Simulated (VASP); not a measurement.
# Cr (Fm-3m) in VASP: density of states with PBE

Aim: the density of states of Cr with PBE.

Everything below comes from runs of VASP 6.6.1. Logs are shortened: lines on timing, memory, paths and dates and some standing lists are left out, and cuts for length are marked.

**1. The cell of the first run**

Symmetry: Fm-3m, No. 225, cubic system. The conventional cell has a = 3.772 Å, b = 3.772 Å, c = 3.772 Å, α = 90.00°, β = 90.00°, γ = 90.00°. Cr (site symmetry m-3m) has 12 Cr at 2.67 Å within 3.5 Å.

**2. Density of states, PBE**

The input, POSCAR:

```
Cr
1.0
    0.0000000000      1.8857670000      1.8857670000
    1.8857670000      0.0000000000      1.8857670000
    1.8857670000      1.8857670000      0.0000000000
Cr
1
Direct
    0.0000000000      0.0000000000      0.0000000000
```

The input, INCAR.step1:

```
ALGO = Normal
EDIFF = 1E-6
ENCUT = 400
GGA = PE
GGA_COMPAT = F
ISIF = 2
ISMEAR = -1
LASPH = T
LCHARG = T
LMAXMIX = 4
LORBIT = 11
LREAL = F
LWAVE = F
NBANDS = 12
NEDOS = 2001
NELM = 120
PREC = Accurate
SIGMA = 0.1
```

The input, KPOINTS.step1:

```
k-points
0
Gamma
  15 15 15
```

The input, INCAR.step2:

```
ALGO = Normal
EDIFF = 1E-6
ENCUT = 400
GGA = PE
GGA_COMPAT = F
ICHARG = 11
ISIF = 2
ISMEAR = -5
LASPH = T
LCHARG = F
LMAXMIX = 4
LORBIT = 10
LREAL = F
LWAVE = F
NEDOS = 2001
NELM = 120
PREC = Accurate
SIGMA = 0.1
```

The input, KPOINTS.step2:

```
k-points
0
Gamma
  23 23 23
```

Potentials or basis: VASP PAW PBE potentials, release 64 (Cr_pv).

Launch:

```console
$ cat potpaw_PBE.64/Cr_pv/POTCAR > POTCAR
$ cp INCAR.step1 INCAR
$ cp KPOINTS.step1 KPOINTS
$ mpirun -np 1 vasp_std > vasp.out
$ cp INCAR.step2 INCAR
$ cp KPOINTS.step2 KPOINTS
$ mpirun -np 1 vasp_std > vasp.out
```

OUTCAR:

```text
EDIFF = 1E-6
   ENCUT = 400
   GGA = PE
   ICHARG = 11
   ISIF = 2
   ISMEAR = -5
   LASPH = T
   LORBIT = 10
   LREAL = F
   NELM = 120
   PREC = Accurate

 ion  position               nearest neighbor table
   1  0.000  0.000  0.000-

  LATTYP: Found a face centered cubic cell.
 ALAT       =     3.7715340000

  Lattice vectors:

 A1 = (   0.0000000000,   1.8857670000,   1.8857670000)
 A2 = (   1.8857670000,   0.0000000000,   1.8857670000)
 A3 = (   1.8857670000,   1.8857670000,   0.0000000000)

Analysis of symmetry for initial positions (statically):
=====================================================================
 Subroutine PRICEL returns:
 Original cell was already a primitive cell.

 Routine SETGRP: Setting up the symmetry group for a
 face centered cubic supercell.

 Subroutine GETGRP returns: Found 48 space group operations
 (whereof 48 operations were pure point group operations)
 out of a pool of 48 trial point group operations.

The static configuration has the point symmetry O_h .

Analysis of symmetry for dynamics (positions and initial velocities):
=====================================================================
 Subroutine PRICEL returns:
 Original cell was already a primitive cell.

 Routine SETGRP: Setting up the symmetry group for a
 face centered cubic supercell.

 Subroutine GETGRP returns: Found 48 space group operations
 (whereof 48 operations were pure point group operations)
 out of a pool of 48 trial point group operations.

The dynamic configuration has the point symmetry O_h .

 Subroutine INISYM returns: Found 48 space group operations
 (whereof 48 operations are pure point group operations),
 and found     1 'primitive' translations

----------------------------------------------------------------------------------------

                                     Primitive cell

  volume of cell :      13.4120

  direct lattice vectors                    reciprocal lattice vectors
     0.000000000  1.885767000  1.885767000    -0.265144103  0.265144103  0.265144103
     1.885767000  0.000000000  1.885767000     0.265144103 -0.265144103  0.265144103
     1.885767000  1.885767000  0.000000000     0.265144103  0.265144103 -0.265144103

  length of vectors
     2.666877267  2.666877267  2.666877267     0.459243058  0.459243058  0.459243058

  position of ions in fractional coordinates (direct lattice)
     0.000000000  0.000000000  0.000000000

  ion indices of the primitive-cell ions
[... 85 lines left out ...]
   TEBEG  =    0.0;   TEEND  =   0.0 temperature during run
   PSTRESS=    0.0 pullay stress
   NELECT =      12.0000    total number of electrons
   NUPDOWN=      -1.0000    fix difference up-down
   EMIN   =  10.00;   EMAX   =-10.00  energy-range for DOS
   EFERMI =   0.00;   METHOD = LEGACY
   ISMEAR =    -5;   SIGMA  =   0.10  broadening in eV -4-tet -1-fermi 0-gaus
   EFERMI_NEDOS =   21; number of points for ismear=-14 and -15
   IALGO  =     38    algorithm
   IMIX   =      4    mixing-type and parameters
     AMIX     =   0.40;   BMIX     =  1.00
     AMIX_MAG =   1.60;   BMIX_MAG =  1.00
  volume/ion in A,a.u.               =      13.41        90.51
  Fermi-wavevector in a.u.,A,eV,Ry     =   1.577504  2.981051 33.858367  2.488520
  Thomas-Fermi vector in A             =   2.678176
   LORBIT       =     10    0 simple, 1 ext, 2 COOP (PROOUT), +10 PAW based schemes
   GGA     = PE    functional components
   LHFCALC =     F    Hartree Fock is set to
   AEXX    =    0.0000 exact exchange contribution
   IVDW    =     0    specifies the selected vdW correction
   LEPSILON=     F    determine dielectric tensor
   LRPA    =     F    only Hartree local field effects (RPA)
 non-spin polarized calculation
 Fermi weights with tetrahedron method with Bloechl corrections
  energy-cutoff  :      400.00
  volume of cell :       13.41
 maximum number of plane-waves:       259
 NGX is ok and might be reduce to    18

 number of electron      11.9999995 magnetization

 Free energy of the ion-electron system (eV)
  ---------------------------------------------------
  ext. energy  EPLUGINS =         0.00000000
  ---------------------------------------------------
  free energy    TOTEN  =        -8.99910027 eV

  energy without entropy =       -8.99910027  energy(sigma->0) =       -8.99910027

 E-fermi :   8.7572     XC(G=0): -12.8173

 val. band max:        8.7700655975   @ k =   0.3913   0.3043   0.0435
 cond. band min:       8.7453204490   @ k =  -0.4348   0.1739   0.0870
 fundamental gap:     -0.0247451485
 Fermi energy:         8.7572011674

 k-point     1 :       0.0000    0.0000    0.0000
  band No.  band energies     occupation
      1     -33.7970      2.00000
      2     -33.7970      2.00000
      3     -33.7970      2.00000
      4       1.6923      2.00000
      5       8.4176      2.00000
      6       8.4176      2.00000
      7       8.4176      2.00000
      8       9.8919      0.00000
      9       9.8919      0.00000
     10      16.1848      0.00000
[... 287 lines left out ...]
 k-point    24 :      -0.4783    0.0435    0.0000
  band No.  band energies     occupation
      1     -34.3557      2.00000
      2     -33.8787      2.00000
      3     -33.8727      2.00000
      4       5.3712      2.00000
      5       8.2658      2.00000
      6       8.3611      2.00000
      7       9.2182      0.00000
      8      10.8801      0.00000
      9      11.1380      0.00000
     10      16.1599      0.00000

 [... further k-points ...]

------------------------ aborting loop because EDIFF is reached ----------------------------------------

  FORCE on cell =-STRESS in cart. coord.  units (eV):
  Direction    XX          YY          ZZ          XY          YZ          ZX
  --------------------------------------------------------------------------------------
  -------------------------------------------------------------------------------------
  Total       -2.1166579     -2.1166579     -2.1166579     -0.0000000      0.0000000      0.0000000
  in kB     -252.8524478   -252.8524478   -252.8524478     -0.0000000      0.0000000      0.0000000
  external PRESSURE =    -252.8524478 kB  Pullay stress =       0.0000000 kB

 VOLUME and BASIS-vectors are now :
 -----------------------------------------------------------------------------
  energy-cutoff  :      400.00
  volume of cell :       13.41
      direct lattice vectors                 reciprocal lattice vectors
     0.000000000  1.885767000  1.885767000    -0.265144103  0.265144103  0.265144103
     1.885767000  0.000000000  1.885767000     0.265144103 -0.265144103  0.265144103
     1.885767000  1.885767000  0.000000000     0.265144103  0.265144103 -0.265144103

 POSITION                                       TOTAL-FORCE (eV/Angst)
 -----------------------------------------------------------------------------------
      0.00000      0.00000      0.00000         0.000000     -0.000000      0.000000
 -----------------------------------------------------------------------------------
    total drift:                               -0.000000     -0.000000     -0.000000

  FREE ENERGIE OF THE ION-ELECTRON SYSTEM (eV)
  ---------------------------------------------------
  free  energy   TOTEN  =        -8.9991002742 eV

  energy  without entropy=       -8.9991002742  energy(sigma->0) =       -8.99910027

 total charge

# of ion       s       p       d       tot
------------------------------------------
    1        0.398   6.310   4.074  10.783
```

OUTCAR.step1:

```text
EDIFF = 1E-6
   ENCUT = 400
   GGA = PE
   ISIF = 2
   ISMEAR = -1
   LASPH = T
   LORBIT = 11
[... 578 lines left out ...]
      0.00000      0.00000      0.00000         0.000000     -0.000000      0.000000
 -----------------------------------------------------------------------------------
    total drift:                                0.000000     -0.000000     -0.000000

  FREE ENERGIE OF THE ION-ELECTRON SYSTEM (eV)
  ---------------------------------------------------
  free  energy   TOTEN  =        -9.0342882152 eV

  energy  without entropy=       -8.9663024731  energy(sigma->0) =       -9.00029534

 total charge

# of ion       s       p       d       tot
------------------------------------------
    1        0.399   6.310   4.074  10.783
```

Run time: 14 s. Hardware: 1 thread of Intel Xeon 6975P-C (Granite Rapids), shared host; peak memory 0.15 GiB.

What came out:

```
Valence electrons inside the program's atomic spheres : Cr 10.78
```

Levels at points of the mesh, in eV from the Fermi level:
```
           k point  band 4  band 5  band 6  band 7  band 8  band 9
(0.00, 0.00, 0.00)   -7.06   -0.34   -0.34   -0.34    1.13    1.13
```

Caveat: the run has no spin polarisation; tetrahedron occupations give inexact forces and stress in metals. Spin polarisation is off, so any magnetic state and its effect on volume and gap are missing.
